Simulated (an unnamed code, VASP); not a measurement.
**KBr: VASP beside the unnamed code**

```
K Br
1.0
     4.04350    0.00000    0.00000
     0.00000    4.04350    0.00000
     0.00000    0.00000    4.04350
K Br
1 1
Direct
  0.00000 0.00000 0.00000
  0.50000 0.50000 0.59274
```

Change from the starting cell: all Br atoms moved +0.375 Å, as atom 2 along Cartesian [0 0 1].

Alike in both runs: task single point; functional PBEsol; k mesh 6 × 6 × 6; occupations gaussian, width 0.05 eV; no spin polarisation.

|  | VASP | unnamed code |
| --- | --- | --- |
| version | VASP 6.6.1 | unnamed code |
| potentials or method | VASP PAW PBE potentials, release 64 (K_sv, Br) | scalar-relativistic, plane waves, PAW |
| plane-wave cutoff (eV) | 520 | 420 |
| valence electrons in the cell | 16 | 16 |

|  | VASP | unnamed code | unnamed code less VASP |
| --- | --- | --- | --- |
| gap on the k mesh at the Fermi level (eV) | 3.75 | 3.75 | +0.002 |
| least direct gap on the mesh (eV) | 4.02 | 4.02 | +0.002 |
| pressure (GPa) | -0.6 | -0.7 | -0.04 |
| rms of the force components (eV/Å) | 0.099 | 0.096 | -0.0029 |

VASP's potentials were made for PBE, not for PBEsol. Atom by atom the forces differ by 0.003 eV/Å (rms over components). With one functional, cell and mesh, what is left measures potentials, basis and numerics.
